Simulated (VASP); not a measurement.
Crystal: Si3N4.

```
Si N
1.0
     0.00000    3.89372    3.89372
     3.89372    0.00000    3.89372
     3.89372    3.89372    0.00000
Si N
6 8
Direct
  0.62500 0.62500 0.12500
  0.62500 0.12500 0.62500
  0.12500 0.62500 0.62500
  0.62500 0.62500 0.62500
  0.25000 0.25000 0.25000
  0.00000 0.00000 0.00000
  0.86756 0.86756 0.86756
  0.85269 0.38244 0.38244
  0.38244 0.38244 0.85269
  0.38244 0.85269 0.38244
  0.86756 0.86756 0.39731
  0.86756 0.39731 0.86756
  0.38244 0.38244 0.38244
  0.39731 0.86756 0.86756
```

| Quantity | Value |
| --- | --- |
| Program | VASP 6.6.1 |
| Task | relaxation of cell and atoms |
| Functional | LDA |
| Potentials or basis | VASP PAW LDA potentials, release 64 (Si, N) |
| Cutoff | 600 eV |
| k mesh | 4 × 4 × 4 |
| Occupations | gaussian, width 0.1 eV |
| Spin | no spin polarisation |

At the start: pressure -10.7 GPa; volume 8.43 Å³/atom.

Problem. How do energy, volume and symmetry change on relaxing?

Solution. Over 6 steps the energy falls by 10.2 meV/atom and the volume is 8.14 Å³/atom (-3.5 %); space group Fd-3m (No. 227, to 0.1 Å) before and after.

Step by step:
```
step  energy change (eV)  largest force (eV/Å)  pressure (GPa)  volume (Å³)
   1              0.0000                0.1129          -10.70       118.07
   2              0.1353                0.4795           17.01       108.70
   3             -0.1409                0.1144           -0.23       114.05
   4             -0.1409                0.1192            0.00       113.97
   5             -0.1408                0.1201            0.18       113.83
   6             -0.1421                0.0021            0.09       113.90
```

Final structure:
```
Si N
1.0
     0.00000    3.84740    3.84740
     3.84740    0.00000    3.84740
     3.84740    3.84740    0.00000
Si N
6 8
Direct
  0.62500 0.62500 0.12500
  0.62500 0.12500 0.62500
  0.12500 0.62500 0.62500
  0.62500 0.62500 0.62500
  0.25000 0.25000 0.25000
  0.00000 0.00000 0.00000
  0.86758 0.86758 0.86758
  0.85274 0.38242 0.38242
  0.38242 0.38242 0.85274
  0.38242 0.85274 0.38242
  0.86758 0.86758 0.39726
  0.86758 0.39726 0.86758
  0.38242 0.38242 0.38242
  0.39726 0.86758 0.86758
```

Time and hardware: the LDA cell relaxation behind this (14 atoms in its input) took 3 min of wall time on one MPI rank of Intel Xeon 8481C. The command was `mpirun -np 1 vasp_std > vasp.out`. The host was shared with other jobs.
